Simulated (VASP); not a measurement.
Crystal: BeZn3Te4.

```
Be Zn Te
1.0
     5.74374    0.00000    0.00000
     0.00000    5.74374    0.00000
     0.00000    0.00000    5.74374
Be Zn Te
1 3 4
Direct
  0.50000 0.50000 0.50000
  0.00000 0.00000 0.50000
  0.00000 0.50000 0.00000
  0.50000 0.00000 0.00000
  0.25000 0.25000 0.25000
  0.25000 0.75000 0.75000
  0.75000 0.25000 0.75000
  0.75000 0.75000 0.25000
```

| Item | Value |
| --- | --- |
| Program | VASP 6.6.1 |
| Task | relaxation of cell and atoms |
| Functional | PBE |
| Potentials or basis | VASP PAW PBE potentials, release 64 (Be, Zn, Te) |
| Cutoff | 600 eV |
| k mesh | 4 × 4 × 4 |
| Occupations | gaussian, width 0.1 eV |
| Spin | no spin polarisation |

At the start: pressure 11.4 GPa; volume 23.69 Å³/atom.

**Question.** Where does the relaxation end?

**Answer.** Over 7 steps the energy falls by 164.3 meV/atom and the volume is 27.79 Å³/atom (+17.3 %); space group P-43m (No. 215, to 0.1 Å) before and after.

The path:
| step | energy change (eV) | largest force (eV/Å) | pressure (GPa) | volume (Å³) |
| --- | --- | --- | --- | --- |
| 1 | 0.0000 | 1.5048 | 11.43 | 189.49 |
| 2 | -1.1016 | 0.3292 | -2.94 | 239.69 |
| 3 | -1.2305 | 0.5465 | -0.43 | 224.90 |
| 4 | -1.2808 | 0.3596 | -0.21 | 223.32 |
| 5 | -1.3135 | 0.0174 | 0.25 | 220.72 |
| 6 | -1.3135 | 0.0291 | 0.23 | 220.80 |
| 7 | -1.3143 | 0.0003 | -0.10 | 222.33 |

Final structure:
```
Be Zn Te
1.0
     6.05804    0.00000    0.00000
     0.00000    6.05804    0.00000
     0.00000    0.00000    6.05804
Be Zn Te
1 3 4
Direct
  0.50000 0.50000 0.50000
  0.00000 0.00000 0.50000
  0.00000 0.50000 0.00000
  0.50000 0.00000 0.00000
  0.26212 0.26212 0.26212
  0.26212 0.73788 0.73788
  0.73788 0.26212 0.73788
  0.73788 0.73788 0.26212
```

Caveat: the volume moved by over 15 % at a fixed basis, so the end points are rough.

Timing: the PBE cell relaxation behind this (8 atoms in its input) took 13 min of wall time on one MPI rank of virtual AMD Turin. Command: `mpirun -np 1 vasp_std > vasp.out`. The host was shared, so the time is rough.
